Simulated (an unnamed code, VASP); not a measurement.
## ScB2Sb3 in VASP and in the unnamed code

```
CELL_PARAMETERS angstrom
5.06919 0.00000 0.02484
0.00000 3.72601 0.00000
-0.03575 0.00000 6.50351
ATOMIC_POSITIONS crystal
Sc 0.41994 0.00000 0.41296
B 0.91256 0.00000 0.31306
B 0.46705 0.00000 0.79384
Sb 0.89164 0.00000 0.96835
Sb 0.92369 0.50000 0.50525
Sb 0.38513 0.50000 0.00654
```

Change from the starting cell: the structure that the rattled cell fell into.

Alike in both runs: functional PBE; k mesh 8 × 10 × 6; occupations gaussian, width 0.1 eV; no spin polarisation.

The unnamed code relaxed the structure, and its values are those at the end. VASP's run is a single point on that final structure, the one shown.

|  | VASP | unnamed code |
| --- | --- | --- |
| version | VASP 6.6.1 | unnamed code |
| potentials or method | VASP PAW PBE potentials, release 64 (Sc_sv, B, Sb) | scalar-relativistic, plane waves, PAW |
| plane-wave cutoff (eV) | 520 | 420 |
| valence electrons in the cell | 32 | 62 |

VASP gave:

```
gap on the k mesh at the Fermi level (eV) : none
pressure (GPa)                            : 0.2
rms of the force components (eV/Å)        : 0.024
```

Problem. Which values does the unnamed code return?

Solution. gap on the k mesh at the Fermi level (eV): none; pressure (GPa): 0.0; rms of the force components (eV/Å): 0.004.

A gap of «none» marks a metal or a gap that the smearing closes. With one functional, cell and mesh, what is left measures potentials, basis and numerics. VASP's potentials hold 32 valence electrons a cell and the unnamed code's 62, so a difference there can come from the potentials and not from the codes.

Neither program's run includes spin-orbit coupling.

Time and hardware:

- unnamed code: 6.0 min of wall time on 1 thread of an Intel Xeon at 2.7 GHz, started by `dft run input.yaml --threads 1 --pin off --max-ram 2560MiB --backend cpu --events-out ev --progress --plain --runs-dir out`.

Each time is that of a single run on a host shared with other jobs, which can slow it. The unnamed code's time covers its whole relaxation, of 6 steps. The unnamed code was a development build.
